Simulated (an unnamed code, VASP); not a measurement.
# Two plane-wave programs on Ni2Ge

```
CELL_PARAMETERS angstrom
3.97981 0.00000 0.00000
-1.98991 3.44662 0.00000
0.00000 0.00000 5.02388
ATOMIC_POSITIONS crystal
Ni 0.66667 0.33333 0.25000
Ni 0.33333 0.66667 0.75000
Ni 0.00000 0.00000 0.00000
Ni 0.00000 0.00000 0.50000
Ge 0.66667 0.33333 0.75000
Ge 0.33333 0.66667 0.25000
```

Alike in both runs: task relaxation of cell and atoms; functional PBEsol; k mesh 10 × 10 × 7; occupations fermi-dirac, width 0.05 eV; no spin polarisation.

|  | VASP | unnamed code |
| --- | --- | --- |
| version | VASP 6.6.1 | unnamed code |
| potentials or method | VASP PAW PBE potentials, release 64 (Ni, Ge_d) | PAW with the unnamed code's default frozen-core files, scalar-relativistic |
| plane-wave cutoff (eV) | 600 | 420 |
| valence electrons in the cell | 68 | 100 |

The unnamed code gave:

| Item | Value |
| --- | --- |
| relaxed volume (Å³/atom) | 11.42 |
| relaxed length of the cell vector where the two differ most in proportion (Å) | 3.973 |

**Question.** Estimate VASP's values.

**Answer.** Relaxed volume (Å³/atom): 11.43; relaxed length of the cell vector where the two differ most in proportion (Å): 3.974.

VASP's potentials were made for PBE, not for PBEsol. VASP's potentials hold 68 valence electrons a cell and the unnamed code's 100, so a difference there can come from the potentials and not from the codes.

Run times:

- unnamed code: 35 s of wall time on 2 threads of an Arm Neoverse V1, started by `dft run input.yaml --threads 2 --pin off --max-ram 9216MiB --backend cpu --events-out ev --progress --plain --runs-dir out`.

Each time is that of a single run on a host shared with other jobs, which can slow it. The unnamed code's time covers its whole relaxation, of 4 steps. The unnamed code was a development build. These times show the scale of the cost.
